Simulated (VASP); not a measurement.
# Si4BN3 (I-42m) in VASP: single point with PBE

Aim: the single point of Si4BN3 with PBE.

Program: VASP 6.6.1. These are calculated values, not measurements. Logs are shortened: lines on timing, memory, paths and dates and some standing lists are left out, and cuts for length are marked.

## Step 1: The cell of the first run

The structure is tetragonal, space group I-42m (No. 121). The conventional cell has a = 4.361 Å, b = 4.361 Å, c = 8.764 Å, α = 90.00°, β = 90.00°, γ = 90.00°. Si (site symmetry m) has 3 N at 1.88 Å and 1 B at 1.93 Å within 2.5 Å. B (site symmetry -42m) has 4 Si at 1.93 Å within 2.6 Å. N (site symmetry -4) has 4 Si at 1.88 Å within 2.5 Å. Within 2.5 Å of N (site symmetry -42m) lie 4 Si at 1.88 Å.

## Step 2: Single point, PBE, collinear spin, ferromagnetic start

Input file INCAR:

```
SYSTEM = Si4BN3
PREC = Accurate ; ENCUT = 520
EDIFF = 1E-7 ; ISMEAR = 0
SIGMA = 0.1 ; LREAL = .False.
LASPH = .True. ; NELM = 150
ALGO = Normal ; ISIF = 2
LWAVE = .False. ; LCHARG = .True.
ISPIN = 2 ; MAGMOM = 0 0 0 0 0 1 1 1
LORBIT = 11 ; GGA = PE
LELF = .True. ; LVHAR = .True.
NBANDS = 31
```

Input file KPOINTS:

```
Automatic mesh
0
Gamma
  6 6 6
  0 0 0
```

Input file POSCAR:

```
Si4BN3
1.0
   -2.1807035853      2.1807035853      4.3821297612
    2.1807035853     -2.1807035853      4.3821297612
    2.1807035853      2.1807035853     -4.3821297612
Si B N
4 1 3
Direct
    0.3823572587      0.8734917851      0.0000000000
    0.8734917851      0.3823572587      0.0000000000
    0.1265082149      0.1265082149      0.5088654736
    0.6176427413      0.6176427413      0.4911345264
    0.0000000000      0.0000000000      0.0000000000
    0.7500000000      0.2500000000      0.5000000000
    0.2500000000      0.7500000000      0.5000000000
    0.5000000000      0.5000000000      0.0000000000
```

Potentials or basis: VASP PAW PBE potentials, release 64 (Si, B, N).

Launch:

```sh
$ cat potpaw_PBE.64/Si/POTCAR potpaw_PBE.64/B/POTCAR potpaw_PBE.64/N/POTCAR > POTCAR
$ mpirun -np 1 vasp_std > vasp.out
```

OUTCAR:

```text
SYSTEM = Si4BN3
   PREC = Accurate
   ENCUT = 520
   EDIFF = 1E-7
   ISMEAR = 0
   LREAL = .False.
   LASPH = .True.
   NELM = 150
   ISIF = 2
   ISPIN = 2
   LORBIT = 11
   GGA = PE

 ion  position               nearest neighbor table
   1  0.382  0.873  0.000-   6 1.88   7 1.88   8 1.88   5 1.93   2 3.03   3 3.06   3 3.06   4 3.06
                             4 3.06   2 3.08   2 3.08   4 3.10   3 3.10   2 3.14
   2  0.873  0.382  0.000-   7 1.88   6 1.88   8 1.88   5 1.93   1 3.03   3 3.06   4 3.06   4 3.06
                             3 3.06   1 3.08   1 3.08   4 3.10   3 3.10   1 3.14
   3  0.127  0.127  0.509-   6 1.88   7 1.88   8 1.88   5 1.93   4 3.03   1 3.06   2 3.06   2 3.06
                             1 3.06   4 3.08   4 3.08   1 3.10   2 3.10   4 3.14
   4  0.618  0.618  0.491-   6 1.88   7 1.88   8 1.88   5 1.93   3 3.03   2 3.06   1 3.06   1 3.06
                             2 3.06   3 3.08   3 3.08   1 3.10   2 3.10   3 3.14
   5  0.000  0.000  0.000-   3 1.93   1 1.93   2 1.93   4 1.93
   6  0.750  0.250  0.500-   1 1.88   3 1.88   4 1.88   2 1.88
   7  0.250  0.750  0.500-   2 1.88   3 1.88   4 1.88   1 1.88
   8  0.500  0.500  0.000-   4 1.88   2 1.88   3 1.88   1 1.88

  LATTYP: Found a body centered tetragonal cell.
 ALAT       =     4.3614071706
 C/A-ratio  =     2.0095027085

  Lattice vectors:

 A1 = (  -2.1807035853,   2.1807035853,   4.3821297612)
 A2 = (   2.1807035853,  -2.1807035853,   4.3821297612)
 A3 = (   2.1807035853,   2.1807035853,  -4.3821297612)

Analysis of symmetry for initial positions (statically):
=====================================================================
 Subroutine PRICEL returns:
 Original cell was already a primitive cell.

 Routine SETGRP: Setting up the symmetry group for a
 body centered tetragonal supercell.

 Subroutine GETGRP returns: Found  8 space group operations
 (whereof  8 operations were pure point group operations)
 out of a pool of 16 trial point group operations.

The static configuration has the point symmetry D_2d.

Analysis of symmetry for dynamics (positions and initial velocities):
=====================================================================
 Subroutine PRICEL returns:
 Original cell was already a primitive cell.

 Routine SETGRP: Setting up the symmetry group for a
 body centered tetragonal supercell.

 Subroutine GETGRP returns: Found  8 space group operations
 (whereof  8 operations were pure point group operations)
 out of a pool of 16 trial point group operations.

The dynamic configuration has the point symmetry D_2d.

Analysis of structural, dynamic, and magnetic symmetry:
=====================================================================
 Subroutine PRICEL returns:
 Original cell was already a primitive cell.

 Routine SETGRP: Setting up the symmetry group for a
 body centered tetragonal supercell.

 Subroutine GETGRP returns: Found  8 space group operations
 (whereof  8 operations were pure point group operations)
 out of a pool of 16 trial point group operations.

The overall configuration has the point symmetry D_2d.

 Subroutine INISYM returns: Found  8 space group operations
 (whereof  8 operations are pure point group operations),
 and found     1 'primitive' translations

----------------------------------------------------------------------------------------

                                     Primitive cell

  volume of cell :      83.3563

  direct lattice vectors                    reciprocal lattice vectors
    -2.180703585  2.180703585  4.382129761     0.000000000  0.229283798  0.114099770
     2.180703585 -2.180703585  4.382129761     0.229283798  0.000000000  0.114099770
     2.180703585  2.180703585 -4.382129761     0.229283798  0.229283798  0.000000000

  length of vectors
     5.358544345  5.358544345  5.358544345     0.256105091  0.256105091  0.324256257

  position of ions in fractional coordinates (direct lattice)
     0.382357259  0.873491785  0.000000000
     0.873491785  0.382357259  0.000000000
     0.126508215  0.126508215  0.508865474
     0.617642741  0.617642741  0.491134526
     0.000000000  0.000000000  0.000000000
     0.750000000  0.250000000  0.500000000
     0.250000000  0.750000000  0.500000000
     0.500000000  0.500000000  0.000000000

  ion indices of the primitive-cell ions
   primitive index   ion index
                 1           1
                 2           2
                 3           3
                 4           4
                 5           5
                 6           6
                 7           7
                 8           8

----------------------------------------------------------------------------------------

 KPOINTS: Automatic mesh

Automatic generation of k-mesh.
 Grid dimensions read from file:
 generate k-points for:    6    6    6

 Generating k-lattice:

  Cartesian coordinates                     Fractional coordinates (reciprocal lattice)
     0.000000000  0.038213966  0.019016628     0.166666667  0.000000000  0.000000000
     0.038213966  0.000000000  0.019016628     0.000000000  0.166666667  0.000000000
     0.038213966  0.038213966  0.000000000     0.000000000  0.000000000  0.166666667

  Length of vectors
     0.042684182  0.042684182  0.054042709

  Shift w.r.t. Gamma in fractional coordinates (k-lattice)
     0.000000000  0.000000000  0.000000000

 Subroutine IBZKPT returns following result:
 ===========================================

 Found     30 irreducible k-points:

 Following reciprocal coordinates:
            Coordinates               Weight
  0.000000  0.000000  0.000000      1.000000
  0.166667 -0.000000  0.000000      8.000000
  0.333333  0.000000 -0.000000      8.000000
  0.500000  0.000000 -0.000000      4.000000
  0.166667  0.166667  0.000000      8.000000
  0.333333  0.166667 -0.000000     16.000000
[... 16 lines left out ...]
 -0.333333 -0.333333  0.166667      8.000000
 -0.166667 -0.333333  0.166667      8.000000
 [... further k-points ...]
   k-points           NKPTS =     30   k-points in BZ     NKDIM =     30   number of bands    NBANDS=     31
   number of dos      NEDOS =    301   number of ions     NIONS =      8
   total plane-waves  NPLWV =  64000
   dimension x,y,z NGX =    40 NGY =   40 NGZ =   40
   dimension x,y,z NGXF=    80 NGYF=   80 NGZF=   80
   ions per type =               4   1   3
   NGX,Y,Z   is equivalent  to a cutoff of  12.41, 12.41, 12.41 a.u.
   NGXF,Y,Z  is equivalent  to a cutoff of  24.82, 24.82, 24.82 a.u.
 SYSTEM =  Si4BN3
   PREC   = accura    normal or accurate (medium, high low for compatibility)
   ISTART =      0    job   : 0-new  1-cont  2-samecut
   ICHARG =      2    charge: 1-file 2-atom 10-const
   ISPIN  =      2    spin polarized calculation?
   LNONCOLLINEAR =      F non collinear calculations
   LSORBIT =      F    spin-orbit coupling
   LASPH  =      T    aspherical Exc in radial PAW
   ENCUT  =  520.0 eV  38.22 Ry    6.18 a.u.   9.96  9.96  9.96*2*pi/ulx,y,z
   NELM   =    150;   NELMIN=  2; NELMDL= -5     # of ELM steps
   EDIFF  = 0.1E-06   stopping-criterion for ELM
   LREAL  =      F    real-space projection
   EDIFFG = 0.1E-05   stopping-criterion for IOM
   NSW    =      0    number of steps for IOM
   IBRION =     -1    ionic relax: 0-MD 1-quasi-New 2-CG
   NFREE  =      0    steps in history (QN), initial steepest desc. (CG)
   ISIF   =      2    stress and relaxation
   ISYM   =      2    0-nonsym 1-usesym 2-fastsym
   POTIM  = 0.5000    time-step for ionic-motion
   TEBEG  =    0.0;   TEEND  =   0.0 temperature during run
   PSTRESS=    0.0 pullay stress
   NELECT =      34.0000    total number of electrons
   NUPDOWN=      -1.0000    fix difference up-down
   EMIN   =  10.00;   EMAX   =-10.00  energy-range for DOS
   EFERMI =   0.00;   METHOD = LEGACY
   ISMEAR =     0;   SIGMA  =   0.10  broadening in eV -4-tet -1-fermi 0-gaus
   EFERMI_NEDOS =   21; number of points for ismear=-14 and -15
   IALGO  =     38    algorithm
   IMIX   =      4    mixing-type and parameters
     AMIX     =   0.40;   BMIX     =  1.00
     AMIX_MAG =   1.60;   BMIX_MAG =  1.00
  volume/ion in A,a.u.               =      10.42        70.31
  Fermi-wavevector in a.u.,A,eV,Ry     =   1.214101  2.294319 20.055563  1.474042
  Thomas-Fermi vector in A             =   2.349532
   LORBIT       =     11    0 simple, 1 ext, 2 COOP (PROOUT), +10 PAW based schemes
   GGA     = PE    functional components
   LHFCALC =     F    Hartree Fock is set to
   AEXX    =    0.0000 exact exchange contribution
   IVDW    =     0    specifies the selected vdW correction
   LEPSILON=     F    determine dielectric tensor
   LRPA    =     F    only Hartree local field effects (RPA)
 spin polarized calculation
 Gauss-broadening in eV      SIGMA  =   0.10
  energy-cutoff  :      520.00
  volume of cell :       83.36
 maximum number of plane-waves:      2264
   NGX = 19   NGY = 19   NGZ = 19

 number of electron      34.0000000 magnetization      -0.0000032

 number of electron      34.0000000 magnetization       0.0000145

 Free energy of the ion-electron system (eV)
  ---------------------------------------------------
  ext. energy  EPLUGINS =         0.00000000
  ---------------------------------------------------
  free energy    TOTEN  =       -55.23879521 eV

  energy without entropy =      -55.22317832  energy(sigma->0) =      -55.23098677

 E-fermi :  11.0420     XC(G=0): -11.3951

 val. band max:       11.0296227087   @ k =   0.1667   0.1667   0.1667
 cond. band min:      11.0471215201   @ k =   0.3333   0.3333  -0.0000
 fundamental gap:      0.0174988114
 Fermi energy:        11.0420066717

 spin component 1

 k-point     1 :       0.0000    0.0000    0.0000
  band No.  band energies     occupation
      1      -9.8825      1.00000
      2      -7.2368      1.00000
      3      -7.2215      1.00000
      4      -0.6489      1.00000
      5       0.0692      1.00000
      6       0.0692      1.00000
[... 21 lines left out ...]
     28      17.3736      0.00000
     29      17.3736      0.00000
[... 705 lines left out ...]
 k-point    24 :      -0.1667   -0.3333    0.1667
  band No.  band energies     occupation
      1      -9.4945      1.00000
      2      -7.7069      1.00000
      3      -7.3855      1.00000
      4      -1.4267      1.00000
      5      -0.2260      1.00000
      6      -0.0586      1.00000
[... 21 lines left out ...]
     28      17.9113      0.00000
     29      18.3278      0.00000

 [... further k-points ...]

 spin component 2

 k-point     1 :       0.0000    0.0000    0.0000
  band No.  band energies     occupation
      1      -9.8825      1.00000
      2      -7.2368      1.00000
      3      -7.2215      1.00000
      4      -0.6489      1.00000
      5       0.0692      1.00000
      6       0.0692      1.00000
[... 21 lines left out ...]
     28      17.3736      0.00000
     29      17.3736      0.00000
[... 705 lines left out ...]
 k-point    24 :      -0.1667   -0.3333    0.1667
  band No.  band energies     occupation
      1      -9.4945      1.00000
      2      -7.7069      1.00000
      3      -7.3855      1.00000
      4      -1.4267      1.00000
      5      -0.2260      1.00000
      6      -0.0586      1.00000
[... 21 lines left out ...]
     28      17.9113      0.00000
     29      18.3278      0.00000

 [... further k-points ...]

 [bands above 29 left out]

------------------------ aborting loop because EDIFF is reached ----------------------------------------

  FORCE on cell =-STRESS in cart. coord.  units (eV):
  Direction    XX          YY          ZZ          XY          YZ          ZX
  --------------------------------------------------------------------------------------
  -------------------------------------------------------------------------------------
  Total       -0.1261341     -0.1261341     -0.8811516      0.0000000      0.0000000      0.0000000
  in kB       -2.4244017     -2.4244017    -16.9364623      0.0000000      0.0000000      0.0000000
  external PRESSURE =      -7.2617552 kB  Pullay stress =       0.0000000 kB

 VOLUME and BASIS-vectors are now :
 -----------------------------------------------------------------------------
  energy-cutoff  :      520.00
  volume of cell :       83.36
      direct lattice vectors                 reciprocal lattice vectors
    -2.180703585  2.180703585  4.382129761     0.000000000  0.229283798  0.114099770
     2.180703585 -2.180703585  4.382129761     0.229283798  0.000000000  0.114099770
     2.180703585  2.180703585 -4.382129761     0.229283798  0.229283798  0.000000000

 POSITION                                       TOTAL-FORCE (eV/Angst)
 -----------------------------------------------------------------------------------
      1.07102     -1.07102      5.50329        -0.016332      0.016332      0.056988
     -1.07102      1.07102      5.50329         0.016332     -0.016332      0.056988
      1.10968      1.10968     -1.12116         0.016332      0.016332     -0.056988
      1.07102      1.07102      3.26097        -0.016332     -0.016332     -0.056988
      0.00000      0.00000      0.00000         0.000000      0.000000      0.000000
      0.00000      2.18070      2.19106         0.000000      0.000000     -0.000000
      2.18070      0.00000      2.19106         0.000000     -0.000000     -0.000000
      0.00000      0.00000      4.38213         0.000000      0.000000     -0.000000
 -----------------------------------------------------------------------------------
    total drift:                               -0.000002     -0.000002     -0.000001

  FREE ENERGIE OF THE ION-ELECTRON SYSTEM (eV)
  ---------------------------------------------------
  free  energy   TOTEN  =       -55.2387952139 eV

  energy  without entropy=      -55.2231783218  energy(sigma->0) =      -55.23098677

 total charge

# of ion       s       p       d       tot
------------------------------------------
    1        0.700   0.868   0.000   1.569
    2        0.700   0.868   0.000   1.569
    3        0.700   0.868   0.000   1.569
    4        0.700   0.868   0.000   1.569
    5        0.702   1.435   0.000   2.137
    6        1.257   2.563   0.000   3.820
    7        1.257   2.563   0.000   3.820
    8        1.259   2.552   0.000   3.811
--------------------------------------------------
tot          7.277  12.586   0.000  19.863

 magnetization (x)

# of ion       s       p       d       tot
------------------------------------------
    1       -0.000  -0.000   0.000  -0.000
    2       -0.000  -0.000   0.000  -0.000
    3       -0.000  -0.000   0.000  -0.000
    4       -0.000  -0.000   0.000  -0.000
    5        0.000  -0.000   0.000  -0.000
    6       -0.000  -0.000   0.000  -0.000
    7       -0.000  -0.000   0.000  -0.000
    8       -0.000  -0.000   0.000  -0.000
--------------------------------------------------
tot         -0.000  -0.000   0.000  -0.000
```

It took 99 s on 1 thread of Intel Xeon 6975P-C (Granite Rapids), shared host; peak memory 0.34 GiB.

What came out:

| Property | Result |
| --- | --- |
| Free energy | -55.2388 eV |
| Pressure | -0.7 GPa |
| Largest force | 0.061 eV/Å |
| Band gap on the k mesh | zero (filled and empty bands overlap) |
| Net moment | 0.00 μB per cell |
| Valence electrons inside the program's atomic spheres | Si 1.57; B 2.14; N 3.82, 3.81 (each value once) |

Forces in eV/Å, atoms in the order of the input:
```
Si  -0.016  0.016  0.057
Si   0.016 -0.016  0.057
Si   0.016  0.016 -0.057
Si  -0.016 -0.016 -0.057
B    0.000  0.000  0.000
N    0.000  0.000  0.000
N    0.000  0.000  0.000
N    0.000  0.000  0.000
```

Stress tensor (GPa, compression positive):
```
-0.24  0.00  0.00
 0.00 -0.24  0.00
 0.00  0.00 -1.69
```

Levels at points of the mesh, in eV from the Fermi level:
Spin up:
```
           k point  band 14  band 15  band 16  band 17  band 18  band 19  band 20  band 21
(0.00, 0.00, 0.00)    -4.35    -3.75    -3.75    -2.72     0.61     0.68     0.79     2.12
(0.50, 0.00, 0.00)    -5.52    -5.21    -4.26     0.44     0.89     1.50     1.97     2.78
(0.50, 0.50, 0.00)    -4.41    -3.99    -3.46    -0.25     0.85     1.43     1.82     3.61
(0.50, 0.50, 0.50)    -5.50    -4.10    -4.10    -2.34    -2.24     0.03     1.10     1.10
```
Spin down:
```csv
k point,band 14,band 15,band 16,band 17,band 18,band 19,band 20,band 21
"(0.00, 0.00, 0.00)",-4.35,-3.75,-3.75,-2.72,0.61,0.68,0.79,2.12
"(0.50, 0.00, 0.00)",-5.52,-5.21,-4.26,0.44,0.89,1.50,1.97,2.78
"(0.50, 0.50, 0.00)",-4.41,-3.99,-3.46,-0.25,0.85,1.43,1.82,3.61
"(0.50, 0.50, 0.50)",-5.50,-4.10,-4.10,-2.34,-2.24,0.03,1.10,1.10
```
